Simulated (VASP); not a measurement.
# GaAs in VASP: a series of runs

The runs below take GaAs through single point, with PBE.

Everything below comes from runs of VASP 6.6.1. Logs are shortened: lines on timing, memory, paths and dates and some standing lists are left out, and cuts for length are marked.

## 1. The cell of the first run

The cell holds a slab with vacuum, 2 atoms: a = 3.792 Å, b = 3.792 Å, c = 28.000 Å, α = 90.00°, β = 90.00°, γ = 120.00°.

## 2. Single point, PBE

Input file INCAR:

```
SYSTEM = GaAs
PREC = Accurate
ENCUT = 400
EDIFF = 1E-6
ISMEAR = 0
SIGMA = 0.02
LREAL = .False.
LASPH = .True.
NELM = 120
ALGO = Normal
ISIF = 2
LWAVE = .False.
LCHARG = .False.
LDIPOL = .True.
IDIPOL = 3
DIPOL = 0.5 0.5 0.500
GGA = PE
NBANDS = 16
GGA_COMPAT = .False.
NELMDL = -8
```

Input file KPOINTS:

```
regular mesh
0
Gamma
  9 9 1
  0 0 0
```

Input file POSCAR:

```
GaAs
1.0
    3.7920000000      0.0000000000      0.0000000000
   -1.8960000000      3.2839683312      0.0000000000
    0.0000000000      0.0000000000     28.0000000000
Ga As
1 1
Direct
    0.3333333333      0.6666666667      0.5051071429
    0.6666666667      0.3333333333      0.4948928571
```

Potentials or basis: VASP PAW PBE potentials, release 64 (Ga_d, As).

Started as:

```console
> cat potpaw_PBE.64/Ga_d/POTCAR potpaw_PBE.64/As/POTCAR > POTCAR
> mpirun -np 1 vasp_std > vasp.out
```

OUTCAR:

```text
SYSTEM = GaAs
   PREC = Accurate
   ENCUT = 400
   EDIFF = 1E-6
   ISMEAR = 0
   LREAL = .False.
   LASPH = .True.
   NELM = 120
   ISIF = 2
   GGA = PE
   NELMDL = -8

 ion  position               nearest neighbor table
   1  0.333  0.667  0.505-   2 2.21   2 2.21   2 2.21
   2  0.667  0.333  0.495-   1 2.21   1 2.21   1 2.21

  LATTYP: Found a hexagonal cell.
 ALAT       =     3.7920000000
 C/A-ratio  =     7.3839662447

  Lattice vectors:

 A1 = (   3.7920000000,   0.0000000000,   0.0000000000)
 A2 = (  -1.8960000000,   3.2839683312,   0.0000000000)
 A3 = (   0.0000000000,   0.0000000000,  28.0000000000)

Analysis of symmetry for initial positions (statically):
=====================================================================
 Subroutine PRICEL returns:
 Original cell was already a primitive cell.

 Routine SETGRP: Setting up the symmetry group for a
 hexagonal supercell.

 Subroutine GETGRP returns: Found  6 space group operations
 (whereof  6 operations were pure point group operations)
 out of a pool of 24 trial point group operations.

The static configuration has the point symmetry C_3v.

Analysis of symmetry for dynamics (positions and initial velocities):
=====================================================================
 Subroutine PRICEL returns:
 Original cell was already a primitive cell.

 Routine SETGRP: Setting up the symmetry group for a
 hexagonal supercell.

 Subroutine GETGRP returns: Found  6 space group operations
 (whereof  6 operations were pure point group operations)
 out of a pool of 24 trial point group operations.

The dynamic configuration has the point symmetry C_3v.

 Subroutine INISYM returns: Found  6 space group operations
 (whereof  6 operations are pure point group operations),
 and found     1 'primitive' translations

----------------------------------------------------------------------------------------

                                     Primitive cell

  volume of cell :     348.6786

  direct lattice vectors                    reciprocal lattice vectors
     3.792000000  0.000000000  0.000000000     0.263713080  0.152254818  0.000000000
    -1.896000000  3.283968331  0.000000000     0.000000000  0.304509636  0.000000000
     0.000000000  0.000000000 28.000000000     0.000000000  0.000000000  0.035714286

  length of vectors
     3.792000000  3.792000000 28.000000000     0.304509636  0.304509636  0.035714286

  position of ions in fractional coordinates (direct lattice)
     0.333333333  0.666666667  0.505107143
     0.666666667  0.333333333  0.494892857

  ion indices of the primitive-cell ions
   primitive index   ion index
                 1           1
                 2           2

----------------------------------------------------------------------------------------

 KPOINTS: regular mesh

Automatic generation of k-mesh.
 Grid dimensions read from file:
 generate k-points for:    9    9    1

 Generating k-lattice:

  Cartesian coordinates                     Fractional coordinates (reciprocal lattice)
     0.029301453  0.016917202  0.000000000     0.111111111  0.000000000  0.000000000
     0.000000000  0.033834404  0.000000000     0.000000000  0.111111111  0.000000000
     0.000000000  0.000000000  0.035714286     0.000000000  0.000000000  1.000000000

  Length of vectors
     0.033834404  0.033834404  0.035714286

  Shift w.r.t. Gamma in fractional coordinates (k-lattice)
     0.000000000  0.000000000  0.000000000

 Subroutine IBZKPT returns following result:
 ===========================================

 Found     12 irreducible k-points:

 Following reciprocal coordinates:
            Coordinates               Weight
  0.000000  0.000000  0.000000      1.000000
  0.111111  0.000000  0.000000      6.000000
  0.222222 -0.000000  0.000000      6.000000
  0.333333  0.000000  0.000000      6.000000
  0.444444 -0.000000  0.000000      6.000000
  0.111111  0.111111  0.000000      6.000000
  0.222222  0.111111  0.000000     12.000000
  0.333333  0.111111  0.000000     12.000000
  0.444444  0.111111  0.000000      6.000000
  0.222222  0.222222  0.000000      6.000000
  0.333333  0.222222  0.000000     12.000000
  0.333333  0.333333  0.000000      2.000000
   k-points           NKPTS =     12   k-points in BZ     NKDIM =     12   number of bands    NBANDS=     16
   number of dos      NEDOS =    301   number of ions     NIONS =      2
   total plane-waves  NPLWV = 150528
   dimension x,y,z NGX =    28 NGY =   28 NGZ =  192
   dimension x,y,z NGXF=    56 NGYF=   56 NGZF=  384
   ions per type =               1   1
   NGX,Y,Z   is equivalent  to a cutoff of  12.28, 12.28, 11.40 a.u.
   NGXF,Y,Z  is equivalent  to a cutoff of  24.55, 24.55, 22.80 a.u.
 SYSTEM =  GaAs
   PREC   = accura    normal or accurate (medium, high low for compatibility)
   ISTART =      0    job   : 0-new  1-cont  2-samecut
   ICHARG =      2    charge: 1-file 2-atom 10-const
   ISPIN  =      1    spin polarized calculation?
   LNONCOLLINEAR =      F non collinear calculations
   LSORBIT =      F    spin-orbit coupling
   LASPH  =      T    aspherical Exc in radial PAW
   ENCUT  =  400.0 eV  29.40 Ry    5.42 a.u.   6.18  6.18 45.66*2*pi/ulx,y,z
   NELM   =    120;   NELMIN=  2; NELMDL= -8     # of ELM steps
   EDIFF  = 0.1E-05   stopping-criterion for ELM
   LREAL  =      F    real-space projection
   EDIFFG = 0.1E-04   stopping-criterion for IOM
   NSW    =      0    number of steps for IOM
   IBRION =     -1    ionic relax: 0-MD 1-quasi-New 2-CG
   NFREE  =      0    steps in history (QN), initial steepest desc. (CG)
   ISIF   =      2    stress and relaxation
   ISYM   =      2    0-nonsym 1-usesym 2-fastsym
   POTIM  = 0.5000    time-step for ionic-motion
   TEBEG  =    0.0;   TEEND  =   0.0 temperature during run
   PSTRESS=    0.0 pullay stress
   NELECT =      18.0000    total number of electrons
   NUPDOWN=      -1.0000    fix difference up-down
   EMIN   =  10.00;   EMAX   =-10.00  energy-range for DOS
   EFERMI =   0.00;   METHOD = LEGACY
   ISMEAR =     0;   SIGMA  =   0.02  broadening in eV -4-tet -1-fermi 0-gaus
   EFERMI_NEDOS =   21; number of points for ismear=-14 and -15
   IALGO  =     38    algorithm
   IMIX   =      4    mixing-type and parameters
     AMIX     =   0.40;   BMIX     =  1.00
     AMIX_MAG =   1.60;   BMIX_MAG =  1.00
  volume/ion in A,a.u.               =     174.34      1176.50
  Fermi-wavevector in a.u.,A,eV,Ry     =   0.609570  1.151921  5.055600  0.371576
  Thomas-Fermi vector in A             =   1.664814
   LORBIT       =      0    0 simple, 1 ext, 2 COOP (PROOUT), +10 PAW based schemes
   GGA     = PE    functional components
   LHFCALC =     F    Hartree Fock is set to
   AEXX    =    0.0000 exact exchange contribution
   IVDW    =     0    specifies the selected vdW correction
   LEPSILON=     F    determine dielectric tensor
   LRPA    =     F    only Hartree local field effects (RPA)
 non-spin polarized calculation
 Gauss-broadening in eV      SIGMA  =   0.02
  energy-cutoff  :      400.00
  volume of cell :      348.68
 maximum number of plane-waves:      6355
 NGX is ok and might be reduce to    28
   NGX = 13   NGY = 13   NGZ = 91

 dipolmoment           0.000000      0.000000      0.000001 electrons x Angstroem

 number of electron      18.0000015 magnetization

 dipolmoment           0.000000      0.000000     -0.030889 electrons x Angstroem

 Free energy of the ion-electron system (eV)
  ---------------------------------------------------
  ext. energy  EPLUGINS =         0.00000000
  ---------------------------------------------------
  free energy    TOTEN  =        -6.91931856 eV

  energy without entropy =       -6.91931856  energy(sigma->0) =       -6.91931856

 E-fermi :  -3.9227     XC(G=0):  -1.6339

 val. band max:       -4.0112855141   @ k =   0.3333   0.3333   0.0000
 cond. band min:      -1.9448224889   @ k =   0.0000   0.0000   0.0000
 fundamental gap:      2.0664630253
 Fermi energy:        -3.9227222665

 k-point     1 :       0.0000    0.0000    0.0000
  band No.  band energies     occupation
      1     -18.9987      2.00000
      2     -18.8395      2.00000
      3     -18.8395      2.00000
      4     -18.6944      2.00000
      5     -18.6944      2.00000
      6     -16.1676      2.00000
[... 8 lines left out ...]
     15       1.2277      0.00000
     16       1.5862      0.00000

 k-point     2 :       0.1111    0.0000    0.0000
  band No.  band energies     occupation
      1     -18.9919      2.00000
      2     -18.8344      2.00000
      3     -18.8299      2.00000
      4     -18.6979      2.00000
      5     -18.6947      2.00000
      6     -16.0356      2.00000
[... 8 lines left out ...]
     15       1.7415      0.00000
     16       1.8539      0.00000

 k-point     3 :       0.2222   -0.0000    0.0000
  band No.  band energies     occupation
      1     -18.9841      2.00000
      2     -18.8154      2.00000
      3     -18.8057      2.00000
      4     -18.7065      2.00000
      5     -18.6950      2.00000
      6     -15.6433      2.00000
[... 8 lines left out ...]
     15       2.3047      0.00000
     16       2.4720      0.00000

 k-point     4 :       0.3333    0.0000    0.0000
  band No.  band energies     occupation
      1     -18.9868      2.00000
      2     -18.7880      2.00000
      3     -18.7786      2.00000
      4     -18.7154      2.00000
      5     -18.6945      2.00000
      6     -15.0339      2.00000
[... 8 lines left out ...]
     15       3.1468      0.00000
     16       3.2684      0.00000

 k-point     5 :       0.4444   -0.0000    0.0000
  band No.  band energies     occupation
      1     -18.9924      2.00000
      2     -18.7700      2.00000
      3     -18.7619      2.00000
      4     -18.7201      2.00000
      5     -18.6931      2.00000
      6     -14.4292      2.00000
[... 8 lines left out ...]
     15       3.9589      0.00000
     16       4.3179      0.00000

 k-point     6 :       0.1111    0.1111    0.0000
  band No.  band energies     occupation
      1     -18.9843      2.00000
      2     -18.8264      2.00000
      3     -18.8094      2.00000
      4     -18.7037      2.00000
      5     -18.6952      2.00000
      6     -15.7727      2.00000
[... 8 lines left out ...]
     15       1.8928      0.00000
     16       2.1536      0.00000

 k-point     7 :       0.2222    0.1111    0.0000
  band No.  band energies     occupation
      1     -18.9809      2.00000
      2     -18.8081      2.00000
      3     -18.7808      2.00000
      4     -18.7120      2.00000
      5     -18.6957      2.00000
      6     -15.2645      2.00000
[... 8 lines left out ...]
     15       2.5217      0.00000
     16       2.8115      0.00000

 k-point     8 :       0.3333    0.1111    0.0000
  band No.  band energies     occupation
      1     -18.9841      2.00000
      2     -18.7848      2.00000
      3     -18.7616      2.00000
      4     -18.7183      2.00000
      5     -18.6954      2.00000
      6     -14.6172      2.00000
[... 8 lines left out ...]
     15       3.6405      0.00000
     16       3.9239      0.00000

 k-point     9 :       0.4444    0.1111    0.0000
  band No.  band energies     occupation
      1     -18.9865      2.00000
      2     -18.7733      2.00000
      3     -18.7568      2.00000
      4     -18.7201      2.00000
      5     -18.6950      2.00000
      6     -14.2432      2.00000
[... 8 lines left out ...]
     15       4.4064      0.00000
     16       4.5737      0.00000

 k-point    10 :       0.2222    0.2222    0.0000
  band No.  band energies     occupation
      1     -18.9762      2.00000
      2     -18.7963      2.00000
      3     -18.7606      2.00000
      4     -18.7168      2.00000
      5     -18.6974      2.00000
      6     -14.6935      2.00000
[... 8 lines left out ...]
     15       3.0722      0.00000
     16       3.3309      0.00000

 k-point    11 :       0.3333    0.2222    0.0000
  band No.  band energies     occupation
      1     -18.9739      2.00000
      2     -18.7810      2.00000
      3     -18.7556      2.00000
      4     -18.7186      2.00000
      5     -18.6996      2.00000
      6     -14.1535      2.00000
[... 8 lines left out ...]
     15       4.1728      0.00000
     16       4.3789      0.00000

 k-point    12 :       0.3333    0.3333    0.0000
  band No.  band energies     occupation
      1     -18.9682      2.00000
      2     -18.7767      2.00000
      3     -18.7573      2.00000
      4     -18.7176      2.00000
      5     -18.7032      2.00000
      6     -13.9303      2.00000
[... 8 lines left out ...]
     15       4.7215      0.00000
     16       4.8211      0.00000

------------------------ aborting loop because EDIFF is reached ----------------------------------------

 vacuum level on the upper side and lower side of the slab       (xc-potential included)        -0.227         0.212

  FORCE on cell =-STRESS in cart. coord.  units (eV):
  Direction    XX          YY          ZZ          XY          YZ          ZX
  --------------------------------------------------------------------------------------
  -------------------------------------------------------------------------------------
  Total        7.0329957      7.0329957      0.1499459     -0.0000000      0.0000000     -0.0000000
  in kB       32.3165965     32.3165965      0.6890008     -0.0000000      0.0000000     -0.0000000
  external PRESSURE =      21.7740646 kB  Pullay stress =       0.0000000 kB

 VOLUME and BASIS-vectors are now :
 -----------------------------------------------------------------------------
  energy-cutoff  :      400.00
  volume of cell :      348.68
      direct lattice vectors                 reciprocal lattice vectors
     3.792000000  0.000000000  0.000000000     0.263713080  0.152254818  0.000000000
    -1.896000000  3.283968331  0.000000000     0.000000000  0.304509636  0.000000000
     0.000000000  0.000000000 28.000000000     0.000000000  0.000000000  0.035714286

 POSITION                                       TOTAL-FORCE (eV/Angst)
 -----------------------------------------------------------------------------------
     -0.00000      2.18931     14.14300         0.000000     -0.000000      0.728678
      1.89600      1.09466     13.85700        -0.000000      0.000000     -0.728678
 -----------------------------------------------------------------------------------
    total drift:                                0.000003     -0.000001      0.000257

  FREE ENERGIE OF THE ION-ELECTRON SYSTEM (eV)
  ---------------------------------------------------
  free  energy   TOTEN  =        -6.9193185604 eV

  energy  without entropy=       -6.9193185604  energy(sigma->0) =       -6.91931856

 vacuum level on the upper side and lower side of the slab         0.870         1.319
```

Wall time 1.8 min (1 thread of Intel Xeon 8481C, shared host); peak memory 0.36 GiB.

Results:

```
Free energy            : -6.9193 eV
Largest force          : 0.729 eV/Å
Band gap on the k mesh : 2.07 eV (least direct gap 2.12 eV)
```

Forces on the atoms (eV/Å):
```
Ga   0.000  0.000  0.729
As   0.000  0.000 -0.729
```

[end of part 1 of 3]

The gap in the log of VASP goes by the Fermi energy; the results here count the filled bands.